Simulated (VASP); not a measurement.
Here is a VASP 6.6.1 calculation.

The input INCAR:

```
SYSTEM = Ta4Ag4N3
ALGO = Normal
DIPOL = 0.5 0.5 0.468
EDIFF = 1E-7
EDIFFG = -0.08
ENCUT = 520
GGA = PS
GGA_COMPAT = .FALSE.
IBRION = 2
IDIPOL = 3
ISIF = 2
ISMEAR = 1
IVDW = 12
KPAR = 4
LASPH = .TRUE.
LCHARG = .FALSE.
LDIPOL = .TRUE.
LREAL = .FALSE.
LWAVE = .FALSE.
NELM = 120
NELMDL = -8
NELMIN = 4
NSW = 90
PREC = Accurate
SIGMA = 0.1
```

Contents of KPOINTS:

```
k-points
0
G
  10 10 1
  0 0 0
```

The input POSCAR:

```
Ta4Ag4N3
1.0
    2.9070539702      0.0000000000      0.0000000000
   -1.4535269851      2.5175825555      0.0000000000
    0.0000000000      0.0000000000     29.8461109527
Ta N Ag
4 3 4
Selective dynamics
Direct
    0.0000000000      0.0000000000      0.2010312167  F F F
    0.0000000000      0.0000000000      0.2964380810  T T T
    0.0000000000      0.0000000000      0.3918449452  T T T
    0.0000000000      0.0000000000      0.4872518094  T T T
    0.3333330000      0.6666670000      0.2487346489  T T T
    0.3333330000      0.6666670000      0.3441415131  T T T
    0.3333330000      0.6666670000      0.4395483773  T T T
    0.3333330000      0.6666670000      0.5726900765  T T T
    0.0000000000      0.0000000000      0.6481141137  T T T
    0.6666670000      0.3333330000      0.7235447460  T T T
    0.3333330000      0.6666670000      0.7989687833  T T T
```

Potentials or basis: VASP PAW PBE potentials, release 64 (Ta_pv, N, Ag).

Run with:

```sh
$ cat potpaw_PBE.64/Ta_pv/POTCAR potpaw_PBE.64/N/POTCAR potpaw_PBE.64/Ag/POTCAR > POTCAR
$ mpirun -np 4 vasp_std > vasp.out
```

(1) Estimate the energy gained by relaxing.

(2) Predict the dispersion energy per atom.

Answers

(1) 13.8 meV/atom.

(2) -0.458 eV.

Cost: the PBEsol+D3(BJ) relaxation behind this (11 atoms in its input) took 24 min of wall time on 4 MPI ranks of Intel Xeon Platinum 8375C (Ice Lake). The host was shared with other jobs, which can slow a run.
